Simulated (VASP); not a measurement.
# Pd (P6_3/mmc) in VASP: a series of runs

Pd is run at these levels: BLYP; tasks: single point.

Program: VASP 6.6.1. These are calculated values, not measurements. Logs are shortened: lines on timing, memory, paths and dates and some standing lists are left out, and cuts for length are marked.

## 1. The cell of the first run

Symmetry: P6_3/mmc, No. 194, hexagonal system. Conventional cell: a = 2.895 Å, b = 2.895 Å, c = 4.888 Å, α = 90.00°, β = 90.00°, γ = 120.00°. Pd (site symmetry -6m2) has 12 Pd at 2.90 to 2.96 Å within 3.8 Å.

This isn't the form of Pd at room conditions, which is fcc.

## 2. Single point, BLYP, collinear spin (17.74 Å³/atom)

INCAR

```
SYSTEM = Pd
PREC = Accurate
ENCUT = 520
EDIFF = 1E-6
ISMEAR = -1
SIGMA = 0.05
LREAL = .FALSE.
LASPH = .TRUE.
NELM = 150
ALGO = Normal
ISIF = 2
LWAVE = .FALSE.
LCHARG = .TRUE.
ISPIN = 2
MAGMOM = 0.322 0.322
LORBIT = 11
LMAXMIX = 4
GGA = B5
ALDAX = 1.0
AGGAX = 1.0
AGGAC = 1.0
ALDAC = 0.0
LELF = .TRUE.
LVHAR = .TRUE.
NBANDS = 21
```

KPOINTS

```
Automatic mesh
0
G
  14 14 8
  0 0 0
```

POSCAR

```
Pd
1.0
    2.8950843293      0.0000000000      0.0000000000
   -1.4475421647      2.5072165753      0.0000000000
    0.0000000000      0.0000000000      4.8877099997
Pd
2
Direct
    0.3333333333      0.6666666667      0.2500000000
    0.6666666667      0.3333333333      0.7500000000
```

Potentials or basis: VASP PAW PBE potentials, release 64 (Pd).

Command:

```
$ cat potpaw_PBE.64/Pd/POTCAR > POTCAR
$ mpirun -np 1 vasp_std > vasp.out
```

OUTCAR:

```text
SYSTEM = Pd
   PREC = Accurate
   ENCUT = 520
   EDIFF = 1E-6
   ISMEAR = -1
   LREAL = .FALSE.
   LASPH = .TRUE.
   NELM = 150
   ISIF = 2
   ISPIN = 2
   LORBIT = 11
   GGA = B5

 ion  position               nearest neighbor table
   1  0.333  0.667  0.250-   2 2.96   2 2.96   2 2.96   2 2.96   2 2.96   2 2.96
   2  0.667  0.333  0.750-   1 2.96   1 2.96   1 2.96   1 2.96   1 2.96   1 2.96

  LATTYP: Found a hexagonal cell.
 ALAT       =     2.8950843293
 C/A-ratio  =     1.6882789735

  Lattice vectors:

 A1 = (   2.8950843293,   0.0000000000,   0.0000000000)
 A2 = (  -1.4475421647,   2.5072165753,   0.0000000000)
 A3 = (   0.0000000000,   0.0000000000,   4.8877099997)

Analysis of symmetry for initial positions (statically):
=====================================================================
 Subroutine PRICEL returns:
 Original cell was already a primitive cell.

 Routine SETGRP: Setting up the symmetry group for a
 hexagonal supercell.

 Subroutine GETGRP returns: Found 24 space group operations
 (whereof 12 operations were pure point group operations)
 out of a pool of 24 trial point group operations.

The static configuration has the point symmetry D_3d.
 The point group associated with its full space group is D_6h.

Analysis of symmetry for dynamics (positions and initial velocities):
=====================================================================
 Subroutine PRICEL returns:
 Original cell was already a primitive cell.

 Routine SETGRP: Setting up the symmetry group for a
 hexagonal supercell.

 Subroutine GETGRP returns: Found 24 space group operations
 (whereof 12 operations were pure point group operations)
 out of a pool of 24 trial point group operations.

The dynamic configuration has the point symmetry D_3d.
 The point group associated with its full space group is D_6h.

Analysis of structural, dynamic, and magnetic symmetry:
=====================================================================
 Subroutine PRICEL returns:
 Original cell was already a primitive cell.

 Routine SETGRP: Setting up the symmetry group for a
 hexagonal supercell.

 Subroutine GETGRP returns: Found 24 space group operations
 (whereof 12 operations were pure point group operations)
 out of a pool of 24 trial point group operations.

The overall configuration has the point symmetry D_3d.
 The point group associated with its full space group is D_6h.

 Subroutine INISYM returns: Found 24 space group operations
 (whereof 12 operations are pure point group operations),
 and found     1 'primitive' translations

----------------------------------------------------------------------------------------

                                     Primitive cell

  volume of cell :      35.4779

  direct lattice vectors                    reciprocal lattice vectors
     2.895084329  0.000000000  0.000000000     0.345413082  0.199424336  0.000000000
    -1.447542165  2.507216575  0.000000000     0.000000000  0.398848671  0.000000000
     0.000000000  0.000000000  4.887710000     0.000000000  0.000000000  0.204594790

  length of vectors
     2.895084329  2.895084329  4.887710000     0.398848671  0.398848671  0.204594790

  position of ions in fractional coordinates (direct lattice)
     0.333333333  0.666666667  0.250000000
     0.666666667  0.333333333  0.750000000

  ion indices of the primitive-cell ions
   primitive index   ion index
                 1           1
                 2           2

----------------------------------------------------------------------------------------

 KPOINTS: Automatic mesh

Automatic generation of k-mesh.
 Grid dimensions read from file:
 generate k-points for:   14   14    8

 Generating k-lattice:

  Cartesian coordinates                     Fractional coordinates (reciprocal lattice)
     0.024672363  0.014244595  0.000000000     0.071428571  0.000000000  0.000000000
     0.000000000  0.028489191  0.000000000     0.000000000  0.071428571  0.000000000
     0.000000000  0.000000000  0.025574349     0.000000000  0.000000000  0.125000000

  Length of vectors
     0.028489191  0.028489191  0.025574349

  Shift w.r.t. Gamma in fractional coordinates (k-lattice)
     0.000000000  0.000000000  0.000000000

 Subroutine IBZKPT returns following result:
 ===========================================

 Found    120 irreducible k-points:

 Following reciprocal coordinates:
            Coordinates               Weight
  0.000000  0.000000  0.000000      1.000000
  0.071429  0.000000  0.000000      6.000000
  0.142857  0.000000  0.000000      6.000000
  0.214286  0.000000  0.000000      6.000000
  0.285714  0.000000  0.000000      6.000000
  0.357143  0.000000  0.000000      6.000000
[... 16 lines left out ...]
  0.285714  0.285714  0.000000      6.000000
  0.357143  0.285714  0.000000      6.000000
 [... further k-points ...]
   k-points           NKPTS =    120   k-points in BZ     NKDIM =    120   number of bands    NBANDS=     21
   number of dos      NEDOS =    301   number of ions     NIONS =      2
   total plane-waves  NPLWV =  20736
   dimension x,y,z NGX =    24 NGY =   24 NGZ =   36
   dimension x,y,z NGXF=    48 NGYF=   48 NGZF=   72
   ions per type =               2
   NGX,Y,Z   is equivalent  to a cutoff of  13.78, 13.78, 12.24 a.u.
   NGXF,Y,Z  is equivalent  to a cutoff of  27.56, 27.56, 24.49 a.u.
 SYSTEM =  Pd
   PREC   = accura    normal or accurate (medium, high low for compatibility)
   ISTART =      0    job   : 0-new  1-cont  2-samecut
   ICHARG =      2    charge: 1-file 2-atom 10-const
   ISPIN  =      2    spin polarized calculation?
   LNONCOLLINEAR =      F non collinear calculations
   LSORBIT =      F    spin-orbit coupling
   LASPH  =      T    aspherical Exc in radial PAW
   ENCUT  =  520.0 eV  38.22 Ry    6.18 a.u.   5.38  5.38  9.09*2*pi/ulx,y,z
   NELM   =    150;   NELMIN=  2; NELMDL= -5     # of ELM steps
   EDIFF  = 0.1E-05   stopping-criterion for ELM
   LREAL  =      F    real-space projection
   EDIFFG = 0.1E-04   stopping-criterion for IOM
   NSW    =      0    number of steps for IOM
   IBRION =     -1    ionic relax: 0-MD 1-quasi-New 2-CG
   NFREE  =      0    steps in history (QN), initial steepest desc. (CG)
   ISIF   =      2    stress and relaxation
   ISYM   =      2    0-nonsym 1-usesym 2-fastsym
   POTIM  = 0.5000    time-step for ionic-motion
   TEBEG  =    0.0;   TEEND  =   0.0 temperature during run
   PSTRESS=    0.0 pullay stress
   NELECT =      20.0000    total number of electrons
   NUPDOWN=      -1.0000    fix difference up-down
   EMIN   =  10.00;   EMAX   =-10.00  energy-range for DOS
   EFERMI =   0.00;   METHOD = LEGACY
   ISMEAR =    -1;   SIGMA  =   0.05  broadening in eV -4-tet -1-fermi 0-gaus
   EFERMI_NEDOS =   21; number of points for ismear=-14 and -15
   IALGO  =     38    algorithm
   IMIX   =      4    mixing-type and parameters
     AMIX     =   0.40;   BMIX     =  1.00
     AMIX_MAG =   1.60;   BMIX_MAG =  1.00
  volume/ion in A,a.u.               =      17.74       119.71
  Fermi-wavevector in a.u.,A,eV,Ry     =   1.352380  2.555627 24.884117  1.828931
  Thomas-Fermi vector in A             =   2.479723
   LORBIT       =     11    0 simple, 1 ext, 2 COOP (PROOUT), +10 PAW based schemes
   GGA     = B5    functional components
   LHFCALC =     F    Hartree Fock is set to
   AEXX    =    0.0000 exact exchange contribution
   IVDW    =     0    specifies the selected vdW correction
   LEPSILON=     F    determine dielectric tensor
   LRPA    =     F    only Hartree local field effects (RPA)
 spin polarized calculation
  energy-cutoff  :      520.00
  volume of cell :       35.48
 maximum number of plane-waves:       984
 NGX is ok and might be reduce to    24

 number of electron      20.0000003 magnetization       0.7547170

 Free energy of the ion-electron system (eV)
  ---------------------------------------------------
  ext. energy  EPLUGINS =         0.00000000
  ---------------------------------------------------
  free energy    TOTEN  =        -8.66169041 eV

  energy without entropy =       -8.62730507  energy(sigma->0) =       -8.64449774

 E-fermi :   7.4984     XC(G=0): -11.4604

 val. band max:        7.4960650996   @ k =   0.2857   0.1429   0.1250
 cond. band min:       7.4986197774   @ k =   0.2143   0.0000   0.0000
 fundamental gap:      0.0025546778
 Fermi energy:         7.4984129329

 spin component 1

 k-point     1 :       0.0000    0.0000    0.0000
  band No.  band energies     occupation
      1       1.7650      1.00000
      2       3.3424      1.00000
      3       5.0550      1.00000
      4       5.2762      1.00000
      5       5.2762      1.00000
      6       5.5131      1.00000
[... 13 lines left out ...]
     20      30.2452      0.00000
     21      30.8696      0.00000
[... 529 lines left out ...]
 k-point    24 :       0.3571    0.2857    0.0000
  band No.  band energies     occupation
      1       4.0550      1.00000
      2       4.4640      1.00000
      3       4.5346      1.00000
      4       4.9996      1.00000
      5       5.1951      1.00000
      6       5.3012      1.00000
[... 13 lines left out ...]
     20      32.0168      0.00000
     21      33.8018      0.00000

 [... further k-points ...]

 spin component 2

 k-point     1 :       0.0000    0.0000    0.0000
  band No.  band energies     occupation
      1       1.7922      1.00000
      2       3.5442      1.00000
      3       5.3483      1.00000
      4       5.5538      1.00000
      5       5.5538      1.00000
      6       5.7975      1.00000
[... 13 lines left out ...]
     20      30.3081      0.00000
     21      30.8835      0.00000
[... 529 lines left out ...]
 k-point    24 :       0.3571    0.2857    0.0000
  band No.  band energies     occupation
      1       4.2330      1.00000
      2       4.6933      1.00000
      3       4.7493      1.00000
      4       5.2157      1.00000
      5       5.3915      1.00000
      6       5.4963      1.00000
[... 13 lines left out ...]
     20      32.0544      0.00000
     21      33.8140      0.00000

 [... further k-points ...]
[... 5 lines left out ...]
  --------------------------------------------------------------------------------------
  -------------------------------------------------------------------------------------
  Total       -1.6853815     -1.6853815     -1.8291729      0.0000000      0.0000000      0.0000000
  in kB      -76.1115028    -76.1115028    -82.6050980      0.0000000      0.0000000      0.0000000
  external PRESSURE =     -78.2760345 kB  Pullay stress =       0.0000000 kB

 VOLUME and BASIS-vectors are now :
 -----------------------------------------------------------------------------
  energy-cutoff  :      520.00
  volume of cell :       35.48
      direct lattice vectors                 reciprocal lattice vectors
     2.895084329  0.000000000  0.000000000     0.345413082  0.199424336  0.000000000
    -1.447542165  2.507216575  0.000000000     0.000000000  0.398848671  0.000000000
     0.000000000  0.000000000  4.887710000     0.000000000  0.000000000  0.204594790

 POSITION                                       TOTAL-FORCE (eV/Angst)
 -----------------------------------------------------------------------------------
     -0.00000      1.67148      1.22193        -0.000000     -0.000000      0.000000
      1.44754      0.83574      3.66578         0.000000      0.000000      0.000000
 -----------------------------------------------------------------------------------
    total drift:                               -0.000000      0.000000     -0.000000

  FREE ENERGIE OF THE ION-ELECTRON SYSTEM (eV)
  ---------------------------------------------------
  free  energy   TOTEN  =        -8.6616904074 eV

  energy  without entropy=       -8.6273050656  energy(sigma->0) =       -8.64449774

 total charge

# of ion       s       p       d       tot
------------------------------------------
    1        0.396   0.302   8.477   9.175
    2        0.396   0.302   8.477   9.175
--------------------------------------------------
tot          0.792   0.604  16.953  18.350

 magnetization (x)

# of ion       s       p       d       tot
------------------------------------------
    1       -0.001  -0.006   0.388   0.381
    2       -0.001  -0.006   0.388   0.381
--------------------------------------------------
tot         -0.003  -0.011   0.776   0.762
```

Wall time 69 s (1 thread of Intel Xeon Platinum 8559C (Emerald Rapids), shared host); peak memory 0.25 GiB.

Results:

```yaml
Free_energy: -8.6617 eV
Pressure: -7.8 GPa
Net_moment: 0.75 μB per cell
Site_moments: Pd +0.38 μB
Valence_electrons_inside_the_program's_atomic_spheres: Pd 9.18
```

Stress tensor (GPa, compression positive):
```
-7.61  0.00  0.00
 0.00 -7.61  0.00
 0.00  0.00 -8.26
```

Caveat: the cell stands under tension; the PAW data sets were made with another functional, which shifts forces and pressure a little.

## 3. Single point, BLYP, collinear spin (18.40 Å³/atom)

This run uses another cell than the first one, of 18.40 Å³/atom.

INCAR

```
PREC = Accurate
ENCUT = 520
EDIFF = 1E-6
ISMEAR = -1
SIGMA = 0.05
LREAL = F
LASPH = T
NELM = 150
ALGO = Normal
ISIF = 2
LWAVE = F
LCHARG = F
ISPIN = 2
MAGMOM = 0.322 0.322
LORBIT = 11
LMAXMIX = 4
GGA = B5
ALDAX = 1.0
AGGAX = 1.0
AGGAC = 1.0
ALDAC = 0.0
NBANDS = 21
```

KPOINTS

```
regular mesh
0
Gamma
  14 14 8
```

POSCAR

```
Pd
1.0
    2.9303937157      0.0000000000      0.0000000000
   -1.4651968578      2.5377954009      0.0000000000
    0.0000000000      0.0000000000      4.9473220942
Pd
2
Direct
    0.3333333333      0.6666666667      0.2500000000
    0.6666666667      0.3333333333      0.7500000000
```

Potentials or basis: VASP PAW PBE potentials, release 64 (Pd).

Command:

```
$ cat potpaw_PBE.64/Pd/POTCAR > POTCAR
$ mpirun -np 1 vasp_std > vasp.out
```

OUTCAR:

```text
PREC = Accurate
   ENCUT = 520
   EDIFF = 1E-6
   ISMEAR = -1
   LREAL = F
   LASPH = T
   NELM = 150
   ISIF = 2
   ISPIN = 2
   LORBIT = 11
   GGA = B5

 ion  position               nearest neighbor table
   1  0.333  0.667  0.250-   2 3.00   2 3.00   2 3.00   2 3.00   2 3.00   2 3.00
   2  0.667  0.333  0.750-   1 3.00   1 3.00   1 3.00   1 3.00   1 3.00   1 3.00

  LATTYP: Found a hexagonal cell.
 ALAT       =     2.9303937157
 C/A-ratio  =     1.6882789735

  Lattice vectors:

 A1 = (   2.9303937157,   0.0000000000,   0.0000000000)
 A2 = (  -1.4651968578,   2.5377954009,   0.0000000000)
 A3 = (   0.0000000000,   0.0000000000,   4.9473220942)

Analysis of symmetry for initial positions (statically):
=====================================================================
 Subroutine PRICEL returns:
 Original cell was already a primitive cell.

 Routine SETGRP: Setting up the symmetry group for a
 hexagonal supercell.

 Subroutine GETGRP returns: Found 24 space group operations
 (whereof 12 operations were pure point group operations)
[... 767 lines left out ...]

 spin component 2

 k-point     1 :       0.0000    0.0000    0.0000
  band No.  band energies     occupation
      1       1.5330      1.00000
      2       3.2677      1.00000
      3       4.9875      1.00000
      4       5.1809      1.00000
      5       5.1809      1.00000
      6       5.4093      1.00000
[... 565 lines left out ...]
     20      31.2554      0.00000
     21      32.9575      0.00000

 [... further k-points ...]
[... 5 lines left out ...]
  --------------------------------------------------------------------------------------
  -------------------------------------------------------------------------------------
  Total       -2.3950279     -2.3950279     -2.4784113     -0.0000000     -0.0000000      0.0000000
  in kB     -104.2961773   -104.2961773   -107.9272693     -0.0000000     -0.0000000      0.0000000
  external PRESSURE =    -105.5065413 kB  Pullay stress =       0.0000000 kB

 VOLUME and BASIS-vectors are now :
 -----------------------------------------------------------------------------
  energy-cutoff  :      520.00
  volume of cell :       36.79
      direct lattice vectors                 reciprocal lattice vectors
     2.930393716  0.000000000  0.000000000     0.341251073  0.197021399  0.000000000
    -1.465196858  2.537795401  0.000000000     0.000000000  0.394042798  0.000000000
     0.000000000  0.000000000  4.947322094     0.000000000  0.000000000  0.202129552

 POSITION                                       TOTAL-FORCE (eV/Angst)
 -----------------------------------------------------------------------------------
     -0.00000      1.69186      1.23683         0.000000     -0.000000      0.000000
      1.46520      0.84593      3.71049        -0.000000      0.000000      0.000000
 -----------------------------------------------------------------------------------
    total drift:                               -0.000000      0.000000     -0.000000

  FREE ENERGIE OF THE ION-ELECTRON SYSTEM (eV)
  ---------------------------------------------------
  free  energy   TOTEN  =        -8.5864431701 eV

  energy  without entropy=       -8.5512885599  energy(sigma->0) =       -8.56886587

 total charge

# of ion       s       p       d       tot
------------------------------------------
    1        0.382   0.278   8.471   9.131
    2        0.382   0.278   8.471   9.131
--------------------------------------------------
tot          0.765   0.555  16.943  18.263

 magnetization (x)

# of ion       s       p       d       tot
------------------------------------------
    1       -0.001  -0.006   0.396   0.389
    2       -0.001  -0.006   0.396   0.389
--------------------------------------------------
tot         -0.003  -0.011   0.792   0.778
```

OSZICAR:

```text
N       E                     dE             d eps       ncg     rms          rms(c)
DAV:   1     0.112133047167E+03    0.11213E+03   -0.96568E+03 10088   0.889E+02
DAV:   2    -0.637899878679E+01   -0.11851E+03   -0.10955E+03 11300   0.216E+02
DAV:   3    -0.891784839710E+01   -0.25388E+01   -0.25061E+01 11902   0.334E+01
DAV:   4    -0.893700828770E+01   -0.19160E-01   -0.19157E-01 11835   0.289E+00
DAV:   5    -0.893737973520E+01   -0.37145E-03   -0.37144E-03 12406   0.442E-01    0.581E+00
DAV:   6    -0.859378845869E+01    0.34359E+00   -0.81315E-01 11905   0.804E+00    0.262E+00
DAV:   7    -0.858848371645E+01    0.53047E-02   -0.12060E-02 11585   0.960E-01    0.151E+00
DAV:   8    -0.858635280091E+01    0.21309E-02   -0.13774E-03 11949   0.261E-01    0.129E-01
DAV:   9    -0.858641575324E+01   -0.62952E-04   -0.72397E-05 12603   0.598E-02    0.474E-02
DAV:  10    -0.858643823161E+01   -0.22478E-04   -0.15802E-05 11868   0.295E-02    0.214E-02
DAV:  11    -0.858644240704E+01   -0.41754E-05   -0.13919E-06 10891   0.889E-03    0.518E-03
DAV:  12    -0.858644317014E+01   -0.76310E-06   -0.49144E-07  8049   0.509E-03
   1 F= -.85864432E+01 E0= -.85688659E+01  d E =-.351546E-01  mag=     0.7686
```

Wall time 68 s (1 thread of Intel Xeon Platinum 8559C (Emerald Rapids), shared host); peak memory 0.26 GiB.

What came out:

```
Free energy                                           : -8.5864 eV
Pressure                                              : -10.6 GPa
Net moment                                            : 0.77 μB per cell
Site moments                                          : Pd +0.39 μB
Valence electrons inside the program's atomic spheres : Pd 9.13
```

Stress tensor (GPa, compression positive):
```
-10.43   0.00   0.00
  0.00 -10.43   0.00
  0.00   0.00 -10.79
```

Levels at points of the mesh, in eV from the Fermi level:
Spin up:
| k point | band 8 | band 9 | band 10 | band 11 | band 12 | band 13 |
| --- | --- | --- | --- | --- | --- | --- |
| (0.00, 0.00, 0.00) | -1.30 | -1.30 | -0.34 | -0.34 | 1.44 | 5.21 |
| (0.50, 0.00, 0.00) | -0.20 | -0.18 | -0.06 | 2.42 | 3.83 | 8.32 |
| (0.00, 0.00, 0.50) | -2.13 | -0.68 | -0.68 | -0.68 | -0.68 | 12.10 |
| (0.50, 0.00, 0.50) | -0.46 | -0.11 | -0.11 | 2.82 | 2.82 | 6.64 |
Spin down:
| k point | band 8 | band 9 | band 10 | band 11 | band 12 | band 13 |
| --- | --- | --- | --- | --- | --- | --- |
| (0.00, 0.00, 0.00) | -1.07 | -1.07 | -0.10 | -0.10 | 1.44 | 5.40 |
| (0.50, 0.00, 0.00) | 0.05 | 0.14 | 0.27 | 2.55 | 3.98 | 8.40 |
| (0.00, 0.00, 0.50) | -1.86 | -0.43 | -0.43 | -0.43 | -0.43 | 12.19 |
| (0.50, 0.00, 0.50) | -0.17 | 0.22 | 0.22 | 2.86 | 2.86 | 6.78 |

Caveat: the cell stands under tension; the PAW data sets were made with another functional, which shifts forces and pressure a little.
